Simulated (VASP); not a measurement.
# Pt: single point with LDA

The system is Pt.

```xyz
1
Lattice="-1.3083 1.5148 1.5148 1.5148 -1.3083 1.5148 1.5148 1.5148 -1.3083" Properties=species:S:1:pos:R:3 pbc="T T T"
Pt    0.0000    0.0000    0.0000
```

```
Program                : VASP 6.6.1
Task                   : single point
Functional             : LDA
Potentials or basis    : VASP PAW LDA potentials, release 64 (Pt)
Cutoff                 : 520 eV
k mesh                 : 22 × 22 × 22
Occupations            : gaussian, width 0.15 eV
Spin                   : no spin polarisation
Dipole correction      : no
Further INCAR settings : ALGO = Fast; EDIFF = 1e-07; NBANDS = 11
```

The pressure is 47.7 GPa and the band gap on the k mesh is zero (bands 5 and 6 overlap by 3.21 eV).

Stress tensor (GPa, compression positive):
```
 47.71 -15.45 -15.45
-15.45  47.71 -15.45
-15.45 -15.45  47.71
```

Levels at points of the mesh, in eV from the Fermi level:
```tsv
k point	band 1	band 2	band 3	band 4	band 5	band 6	band 7	band 8	band 9	band 10
(0.00, 0.00, 0.00)	-10.91	-5.66	-5.66	-2.06	-0.52	-0.52	15.94	15.94	19.75	26.09
(0.50, 0.00, 0.00)	-8.05	-6.50	-0.84	-0.65	-0.37	0.46	6.94	14.50	18.40	27.55
(0.50, 0.50, 0.00)	-7.88	-6.08	-1.33	-1.24	1.15	2.29	9.64	10.89	18.18	22.74
(0.50, 0.50, 0.50)	-7.52	-7.52	-1.58	1.99	1.99	7.97	8.72	8.72	16.25	21.48
```

It took 2.7 min on 1 thread of Intel(R) Xeon(R) Platinum 8375C CPU @ 2.90GHz (Ice Lake), on a shared host, peak memory 0.26 GiB.

Caveat: the cell stands under pressure; spin-orbit coupling is left out, which moves the levels of the heavy elements.
